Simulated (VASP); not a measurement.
Write the native input for VASP 6.6.1 that does the following.

```
Task                   : single point
Functional             : PBE
Potentials or basis    : VASP PAW PBE potentials, release 64 (Fe_sv)
Cutoff                 : 690 eV
k mesh                 : 15 × 15 × 10
Occupations            : fermi-dirac, width 0.05 eV
Spin                   : collinear spin, antiferromagnetic start
Starting moments       : [1.537, -1.537] μB
Dipole correction      : no
Further INCAR settings : ALGO = Normal; EDIFF = 1e-06; NBANDS = 27
```

The structure of Fe lies in POSCAR:

```
Fe
1.0
    2.3886788655      0.0000000000      0.0000000000
    0.0000000000      2.3886788655      0.0000000000
    0.0000000000      0.0000000000      3.6314070637
Fe
2
Direct
    1.0000000000      1.0000000000      0.0000000000
    0.5000000000      0.5000000000      0.5000000000
```

The input as run:

INCAR

```
  PREC = Accurate
  ENCUT = 690
  EDIFF = 1E-6
  ISMEAR = -1
  SIGMA = 0.05
  LREAL = False
  LASPH = True
  NELM = 200
  ALGO = Normal
  ISIF = 2
  LWAVE = False
  LCHARG = True
  ISPIN = 2
  MAGMOM = 1.537 -1.537
  LORBIT = 11
  LMAXMIX = 4
  GGA = PE
  LELF = True
  LVHAR = True
  NBANDS = 27
  GGA_COMPAT = False
```

KPOINTS

```
regular mesh
0
Gamma
  15 15 10
```

Potentials or basis: VASP PAW PBE potentials, release 64 (Fe_sv).

Command:

```sh
$ cat potpaw_PBE.64/Fe_sv/POTCAR > POTCAR
$ mpirun -np 1 vasp_std > vasp.out
```

Results of the run:

The pressure is 7.3 GPa. The band gap on the k mesh is zero (filled and empty bands overlap), the net moment is 0.00 μB per cell and the site moments are Fe +1.37, -1.37 μB. The valence electrons inside the program's atomic spheres are Fe 13.79.

Caveat: the cell stands under pressure; the antiferromagnetic order is the one typed at the start, and another may lie lower.

Wall time 3.7 min on 1 thread of Intel(R) Xeon(R) Platinum 8259CL CPU @ 2.50GHz (Skylake/Cascade Lake), on a shared host, peak memory 0.33 GiB.
